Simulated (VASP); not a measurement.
Runs of VASP 6.6.1 on LaC. The structure is cubic, space group Pm-3m (No. 221). Conventional cell: a = 3.281 Å, b = 3.281 Å, c = 3.281 Å, α = 90.00°, β = 90.00°, γ = 90.00°. La (site symmetry m-3m) has 8 C at 2.84 Å and 6 La at 3.28 Å within 3.7 Å. Within 3.7 Å of C (site symmetry m-3m) lie 8 La at 2.84 Å and 6 C at 3.28 Å. 

```csv
level,potentials or basis,spin,U,gap on the mesh (eV),pressure (GPa)
PBE,"VASP PAW PBE potentials, release 64 (La, C)",off,-,none,-0.1
r2SCAN,"VASP PAW PBE potentials, release 64 (La, C)",off,-,none,0.2
LDA,"VASP PAW LDA potentials, release 64 (La, C)",off,-,none,-7.0
PBE,"VASP PAW PBE potentials, release 64 (La, C)","non-collinear, zero start, SOC",-,-,-0.1
RPBE+U,"VASP PAW PBE potentials, release 64 (La, C)",off,La f U = 3.0 eV,none,(a)
```

Alike in all rows: task single point; cell as given; k mesh 12 × 12 × 12; cutoff (eV) 520; smearing gaussian 0.05 eV.

Task: Fill in the values left out.

Result: (a) 4.8.

Caveats: spin-orbit coupling is left out, which moves the levels of the heavy elements (at least some runs); an odd number of electrons without spin polarisation forces a metal (at least some runs); a magnetic or distorted state may lie lower (at least some runs); the PAW data sets were made with another functional, which shifts forces and pressure a little (at least some runs); the cell stands under tension (at least some runs); the cell stands under pressure (at least some runs); U without spin polarisation on a metal has little footing (at least some runs).

A k mesh can miss the band edges, and rows without SOC leave out spin-orbit coupling on La.

A gap of «none» marks levels without a gap at the run's occupations.

Wall times with 2 atoms in the input: LDA single point, 11 s; PBE single point, 16 s; RPBE+U single point, 26 s; r2SCAN single point, 91 s; PBE single point with spin-orbit coupling, 1.9 min. They ran on one MPI rank of Intel Xeon 8481C. Launch command of the longest: `mpirun -np 1 vasp_ncl > vasp.out`. This isn't a like-for-like benchmark. The hosts were shared with other jobs, which can slow a run.
